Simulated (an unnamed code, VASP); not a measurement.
## AlGa3P4 in VASP and in the unnamed code

Contents of INCAR:

```
PREC = Accurate
ENCUT = 600
EDIFF = 1E-7
ISMEAR = 0
SIGMA = 0.1
LREAL = False
LASPH = True
NELM = 100
ALGO = Normal
ISIF = 3
LWAVE = False
LCHARG = False
GGA = PE
IBRION = 2
NSW = 80
EDIFFG = -0.025
```

File KPOINTS:

```
Automatic mesh
0
Gamma
  4 4 2
```

Contents of POSCAR:

```
AlGa3P4
1.0
    3.9779345642      0.0116620602      0.0684301325
    0.0116620602      3.7919325865      0.0166945867
    0.1933534149      0.0471715490     10.8773167555
Al Ga P
1 3 4
Direct
    0.5055760228      0.5153635692      0.5089037197
   -0.0150091025     -0.0089570904      0.7447971254
    0.4994575180      0.5086635728     -0.0017307477
   -0.0169730748      0.0142195130      0.2452264673
    0.5198201500     -0.0341650345      0.8761737664
    0.0036452393      0.4929625384      0.1257176052
    0.5091107161      0.0011243328      0.3775476364
   -0.0056274689      0.5107885988      0.6233644274
```

Input for the unnamed code:

```yaml
crystal:
  lattice:
    - [3.9779345642, 0.0116620602, 0.0684301325]
    - [0.0116620602, 3.7919325865, 0.0166945867]
    - [0.1933534149, 0.047171549, 10.8773167555]
  atoms:
    - { symbol: Al, position: [0.5055760228, 0.5153635692, 0.5089037197] }
    - { symbol: Ga, position: [-0.0150091025, -0.0089570904, 0.7447971254] }
    - { symbol: Ga, position: [0.499457518, 0.5086635728, -0.0017307477] }
    - { symbol: Ga, position: [-0.0169730748, 0.014219513, 0.2452264673] }
    - { symbol: P, position: [0.51982015, -0.0341650345, 0.8761737664] }
    - { symbol: P, position: [0.0036452393, 0.4929625384, 0.1257176052] }
    - { symbol: P, position: [0.5091107161, 0.0011243328, 0.3775476364] }
    - { symbol: P, position: [-0.0056274689, 0.5107885988, 0.6233644274] }
basis:
  ecutwfc: 420
kpoints:
  mp_grid: { grid: [4, 4, 2] }
hamiltonian:
  xc: pbe
scf:
  occupations: { method: gaussian, width: 0.1 }
  lower_state_search: "off"
output:
  forces: true
  stress: true
  eigenvalues: true
relax:
  adjacent_minimum: "off"
  f_tol: 0.025
  max_steps: 60
  cell: { stress_tol: 0.25 }
```

Change from the starting cell: cell x1, atoms moved at random (sigma 0.05 Å) and cell strained at random (1.5 %), then relaxed without symmetry.

Alike in both runs: task relaxation of cell and atoms; functional PBE; k mesh 4 × 4 × 2; occupations gaussian, width 0.1 eV; no spin polarisation.

```csv
,VASP,unnamed code
version,VASP 6.6.1,unnamed code
potentials or method,"VASP PAW PBE potentials, release 64 (Al, Ga_d, P)","scalar-relativistic, plane waves, PAW"
plane-wave cutoff (eV),600,420
valence electrons in the cell,62,62
```

The unnamed code gave:

- gap on the k mesh at the Fermi level, each at its own relaxed structure (eV): 1.58
- relaxed volume (Å³/atom): 20.90
- relaxed length of the cell vector where the two differ most in proportion (Å): 10.929

Q: Which values does VASP return?

A: gap on the k mesh at the Fermi level, each at its own relaxed structure (eV): 1.57; relaxed volume (Å³/atom): 20.89; relaxed length of the cell vector where the two differ most in proportion (Å): 10.925.

Cost of the runs:

|  | VASP | unnamed code |
| --- | --- | --- |
| wall time | not given | 25 s |
| run on | 1 core | 4 threads |
| processor | AMD EPYC 9R45 (Zen 5) | Intel Xeon Platinum 8259CL (Skylake/Cascade Lake) |
| launch command | `mpirun -np 1 vasp_std > vasp.out` | `dft run input.yaml --threads 4 --pin off --max-ram 8192MiB --backend cpu --events-out ev --progress --plain --runs-dir out` |

Each run was timed once on a host shared with other jobs, which can slow it. The unnamed code's time covers its whole relaxation, of 5 steps. The unnamed code was a development build. These times show the scale of the cost.
